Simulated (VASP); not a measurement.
Input of a VASP 6.6.1 run:

File INCAR:

```
SYSTEM = AlAs
PREC = Accurate
ENCUT = 400
EDIFF = 1E-6
ISMEAR = 0
SIGMA = 0.05
LREAL = .False.
LASPH = .True.
NELM = 120
ALGO = Normal
ISIF = 2
LWAVE = .False.
LCHARG = .True.
LDIPOL = .True.
IDIPOL = 3
DIPOL = 0.5 0.5 0.377
GGA = PE
IVDW = 12
LELF = .True.
LVHAR = .True.
LVACPOTAV = .True.
NBANDS = 16
GGA_COMPAT = .False.
NELMDL = -8
```

File KPOINTS:

```
regular mesh
0
Gamma
  9 9 1
  0 0 0
```

POSCAR

```
AlAs
1.0
    4.0381638196      0.0000000000      0.0000000000
   -2.0190819098      3.4971524524      0.0000000000
    0.0000000000      0.0000000000     18.4172774201
Al As
2 2
Direct
    0.3333333333      0.6666666667      0.2692384220
    0.6666666667      0.3333333333      0.5096995178
    0.6666666667      0.3333333333      0.2443357885
    0.3333333333      0.6666666667      0.4847968843
```

Potentials or basis: VASP PAW PBE potentials, release 64 (Al, As).

Run with:

```console
$ cat potpaw_PBE.64/Al/POTCAR potpaw_PBE.64/As/POTCAR > POTCAR
$ mpirun -np 1 vasp_std > vasp.out
```

(1) What does it give for the band gap on the k mesh?

(2) What does it give for the dispersion energy per atom?

Results:

(1) 0.89 eV (least direct gap 1.23 eV).

(2) -0.172 eV.

Time and hardware: the PBE+D3(BJ) single point behind this (4 atoms in its input) needed 2 min of wall time on one MPI rank of Intel Xeon 8481C. The host was shared, so the time is rough.
